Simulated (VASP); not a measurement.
# AlN (R3m) in VASP: a series of runs, part 3 of 3

VASP 6.6.1. The steps go on from the part before.

### 7 Relaxation of cell and atoms, PBE

INCAR

```
PREC = Accurate ; ENCUT = 600
EDIFF = 1E-6 ; ISMEAR = 0
SIGMA = 0.02 ; LREAL = False
LASPH = True ; NELM = 80
ALGO = Normal ; ISIF = 3
LWAVE = False ; LCHARG = False
GGA = PE ; IBRION = 2
NSW = 100 ; EDIFFG = -0.01
```

KPOINTS

```
Automatic mesh
0
Gamma
  12 12 12
```

POSCAR

```
AlN
1.0
    1.5141801527      0.8742123188      5.1696175267
   -1.5141801527      0.8742123188      5.1696175267
    0.0000000000     -1.7484246376      5.1696175267
Al N
2 2
Direct
    0.6774001320      0.6774001320      0.6774001320
    0.5093970310      0.5093970310      0.5093970310
    0.3890113696      0.3890113696      0.3890113696
    0.8938486175      0.8938486175      0.8938486175
```

Potentials or basis: VASP PAW PBE potentials, release 64 (Al, N).

The run is started by

```bash
cat potpaw_PBE.64/Al/POTCAR potpaw_PBE.64/N/POTCAR > POTCAR
mpirun -np 1 vasp_std > vasp.out
```

OUTCAR:

```text
PREC = Accurate
   ENCUT = 600
   EDIFF = 1E-6
   ISMEAR = 0
   LREAL = False
   LASPH = True
   NELM = 80
   ISIF = 3
   GGA = PE
   IBRION = 2
   NSW = 100
   EDIFFG = -0.01

 ion  position               nearest neighbor table
   1  0.677  0.677  0.677-   3 1.88   3 1.88   3 1.88   4 2.52   4 2.52   4 2.52   2 2.61   2 3.10
                             2 3.10   2 3.10
   2  0.509  0.509  0.509-   3 1.87   4 1.92   4 1.92   4 1.92   1 2.61   1 3.10   1 3.10   1 3.10

   3  0.389  0.389  0.389-   2 1.87   1 1.88   1 1.88   1 1.88
   4  0.894  0.894  0.894-   2 1.92   2 1.92   2 1.92   1 2.52   1 2.52   1 2.52

  LATTYP: Found a trigonal (rhomboedric) cell.
 ALAT       =     5.4572826650
 COS(alpha) =     0.8460313875

  Lattice vectors:

 A1 = (   1.5141801527,   0.8742123188,   5.1696175267)
 A2 = (  -1.5141801527,   0.8742123188,   5.1696175267)
 A3 = (   0.0000000000,  -1.7484246376,   5.1696175267)

Analysis of symmetry for initial positions (statically):
=====================================================================
 Subroutine PRICEL returns:
 Original cell was already a primitive cell.

 Routine SETGRP: Setting up the symmetry group for a
 trigonal (rhombohedral) supercell.

 Subroutine GETGRP returns: Found  6 space group operations
 (whereof  6 operations were pure point group operations)
 out of a pool of 12 trial point group operations.

The static configuration has the point symmetry C_3v.

Analysis of symmetry for dynamics (positions and initial velocities):
=====================================================================
 Subroutine PRICEL returns:
 Original cell was already a primitive cell.

 Routine SETGRP: Setting up the symmetry group for a
 trigonal (rhombohedral) supercell.

 Subroutine GETGRP returns: Found  6 space group operations
 (whereof  6 operations were pure point group operations)
[... 147 lines left out ...]

 number of electron      16.0000000 magnetization

 Free energy of the ion-electron system (eV)
  ---------------------------------------------------
  ext. energy  EPLUGINS =         0.00000000
  ---------------------------------------------------
  free energy    TOTEN  =       -28.48561767 eV

  energy without entropy =      -28.48561767  energy(sigma->0) =      -28.48561767

------------------------ aborting loop because EDIFF is reached ----------------------------------------

  FORCE on cell =-STRESS in cart. coord.  units (eV):
  Direction    XX          YY          ZZ          XY          YZ          ZX
  --------------------------------------------------------------------------------------
  -------------------------------------------------------------------------------------
  Total       -0.0619083     -0.0619083     -0.0744877      0.0000000      0.0000000      0.0000000
  in kB       -2.4157673     -2.4157673     -2.9066390      0.0000000      0.0000000      0.0000000
  external PRESSURE =      -2.5793912 kB  Pullay stress =       0.0000000 kB
[... 63 lines left out ...]
--------------------------------------- Ionic step        3  -------------------------------------------

 number of electron      16.0000000 magnetization

 Free energy of the ion-electron system (eV)
  ---------------------------------------------------
  ext. energy  EPLUGINS =         0.00000000
  ---------------------------------------------------
  free energy    TOTEN  =       -28.48566831 eV

  energy without entropy =      -28.48566831  energy(sigma->0) =      -28.48566831

 E-fermi :   6.6655     XC(G=0): -11.0967

 val. band max:        6.5661875188   @ k =   0.0000   0.0000   0.0000
 cond. band min:       9.3527311821   @ k =   0.5000   0.5000  -0.0000
 fundamental gap:      2.7865436632
 Fermi energy:         6.6654505037

 k-point     1 :       0.0000    0.0000    0.0000
  band No.  band energies     occupation
      1      -8.7956      2.00000
      2      -6.7845      2.00000
      3       0.1480      2.00000
      4       6.0602      2.00000
      5       6.0602      2.00000
      6       6.4168      2.00000
      7       6.5662      2.00000
      8       6.5662      2.00000
      9      10.0041      0.00000
     10      13.3719      0.00000
     11      16.0495      0.00000
     12      17.6531      0.00000
[... 331 lines left out ...]
 k-point    24 :      -0.4167    0.1667    0.0000
  band No.  band energies     occupation
      1      -6.3361      2.00000
      2      -5.9803      2.00000
      3       1.2242      2.00000
      4       1.7520      2.00000
      5       3.4622      2.00000
      6       3.7470      2.00000
      7       4.4500      2.00000
      8       5.3054      2.00000
      9      11.7724      0.00000
     10      13.2507      0.00000
     11      15.0786      0.00000
     12      15.9853      0.00000

 [... further k-points ...]

------------------------ aborting loop because EDIFF is reached ----------------------------------------

  FORCE on cell =-STRESS in cart. coord.  units (eV):
  Direction    XX          YY          ZZ          XY          YZ          ZX
  --------------------------------------------------------------------------------------
  -------------------------------------------------------------------------------------
  Total        0.0048266      0.0048266     -0.0061366      0.0000000      0.0000000      0.0000000
  in kB        0.1886057      0.1886057     -0.2397954      0.0000000      0.0000000      0.0000000
  external PRESSURE =       0.0458053 kB  Pullay stress =       0.0000000 kB
[... 19 lines left out ...]
  FREE ENERGIE OF THE ION-ELECTRON SYSTEM (eV)
  ---------------------------------------------------
  free  energy   TOTEN  =       -28.4856683109 eV

  energy  without entropy=      -28.4856683109  energy(sigma->0) =      -28.48566831

 reached required accuracy - stopping structural energy minimisation
```

OSZICAR:

```text
N       E                     dE             d eps       ncg     rms          rms(c)
DAV:   1     0.585689514794E+02    0.58569E+02   -0.82853E+03  4544   0.134E+03
DAV:   2    -0.283744829457E+02   -0.86943E+02   -0.79907E+02  6552   0.247E+02
DAV:   3    -0.328775482372E+02   -0.45031E+01   -0.44777E+01  5904   0.617E+01
DAV:   4    -0.329180673808E+02   -0.40519E-01   -0.40505E-01  5324   0.657E+00
[... 14 lines left out ...]
DAV:   5    -0.284856386017E+02    0.32321E-07   -0.39673E-07  2492   0.662E-03
   2 F= -.28485639E+02 E0= -.28485639E+02  d E =-.209356E-04
       N       E                     dE             d eps       ncg     rms          rms(c)
DAV:   1    -0.284857129697E+02   -0.74336E-04   -0.10153E-03  5116   0.307E-01    0.456E-02
DAV:   2    -0.284856689347E+02    0.44035E-04   -0.14312E-04  5460   0.972E-02    0.114E-02
DAV:   3    -0.284856683109E+02    0.62381E-06   -0.67027E-06  5232   0.259E-02
   3 F= -.28485668E+02 E0= -.28485668E+02  d E =-.506448E-04
```

Wall time 4.7 min (1 thread of Intel Xeon 6975P-C (Granite Rapids), shared host); peak memory 0.38 GiB.

Results:

- Free energy: -28.4857 eV
- Relaxed volume: 10.25 Å³/atom
- Relaxed cell: a = 5.454 Å, b = 5.454 Å, c = 5.454 Å, α = 32.22°, β = 32.22°, γ = 32.22°
- Space group after relaxing (to 0.1 Å): R3m (No. 160)
- Energy gained by relaxing: 0.0 meV/atom
- Ionic steps: 3
- Pressure after relaxing: 0.0 GPa
- Largest force after relaxing: 0.006 eV/Å
- Band gap on the k mesh: 2.79 eV (least direct gap 3.20 eV)

Forces on the atoms (eV/Å):
```
Al   0.000  0.000 -0.006
Al   0.000  0.000 -0.001
N    0.000  0.000  0.001
N    0.000  0.000  0.006
```

Final structure:
```
Al N
1.0
     1.51352    0.87383    5.16692
    -1.51352    0.87383    5.16692
     0.00000   -1.74767    5.16692
Al N
2 2
Cartesian
  0.0000 0.0000 10.5004
  0.0000 0.0000 7.8960
  0.0000 0.0000 6.0299
  0.0000 0.0000 13.8552
```

Levels at points of the mesh, in eV from the valence-band top:
| k point | band 4 | band 5 | band 6 | band 7 | band 8 | band 9 | band 10 | band 11 | band 12 |
| --- | --- | --- | --- | --- | --- | --- | --- | --- | --- |
| (0.00, 0.00, 0.00) | -0.51 | -0.51 | -0.15 | 0.00 | 0.00 | 3.44 | 6.81 | 9.48 | 11.09 |
| (0.50, 0.00, 0.00) | -5.13 | -2.89 | -2.14 | -1.39 | -1.24 | 4.50 | 6.71 | 7.85 | 9.38 |
| (0.50, 0.50, 0.00) | -5.35 | -2.17 | -1.84 | -0.67 | -0.41 | 2.79 | 5.76 | 7.67 | 9.06 |
| (0.50, 0.50, 0.50) | -3.40 | -0.36 | -0.36 | -0.17 | -0.17 | 5.44 | 6.69 | 9.56 | 10.23 |

A k mesh can miss the band edges.

### 8 Summary

| task | spin | cell | k mesh | cutoff (eV) | smearing | gap on the mesh (eV) | pressure (GPa) | relaxed volume (Å³/atom) | largest force (eV/Å) |
| --- | --- | --- | --- | --- | --- | --- | --- | --- | --- |
| single point | off | a = 5.457 Å, angles 32.2°, 4 atoms, atomic positions A | 6 × 6 × 6 | 520 | gaussian 0.1 eV | 2.78 | -0.2 | - | 0.01 |
| single point | off | a = 4.737 Å, angles 52.1°, 4 atoms, atomic positions B | 6 × 6 × 6 | 520 | gaussian 0.1 eV | none | 11.5 | - | 21.84 |
| relaxation of cell and atoms | off | relaxed from a = 4.737 Å, angles 52.1°, 4 atoms, atomic positions B | 6 × 6 × 6 | 600 | gaussian 0.1 eV | 2.80 | 0.0 | 10.23 | 0.01 |
| single point | collinear, ferromagnetic start | a = 4.737 Å, angles 52.1°, 4 atoms, atomic positions B | 6 × 6 × 6 | 520 | gaussian 0.1 eV | none | 11.4 | - | 21.78 |
| single point | off | a = 5.458 Å, angles 32.2°, 4 atoms, atomic positions A | 12 × 12 × 12 | 520 | gaussian 0.02 eV | 2.78 | -0.2 | - | 0.01 |
| relaxation of cell and atoms | off | relaxed from a = 5.457 Å, angles 32.2°, 4 atoms, atomic positions A | 12 × 12 × 12 | 600 | gaussian 0.02 eV | 2.79 | 0.0 | 10.25 | 0.01 |

Alike in all rows: level PBE; potentials or basis VASP PAW PBE potentials, release 64 (Al, N).

Caveats: the stress differs along the axes, from -21 to 76 GPa (at least some runs); forces of over 1 eV/Å act on the atoms, so gaps and moduli don't describe the material at rest (at least some runs); semilocal functionals underestimate gaps, and a narrow one can read as zero (at least some runs); the volume moved by over 15 % at a fixed basis, so the end points are rough (at least some runs); a moment this small can come from the mesh or the smearing (at least some runs).

Absolute energies hang on the potentials; compare differences alone.

The gap in the log of VASP goes by the Fermi energy; the results here count the filled bands.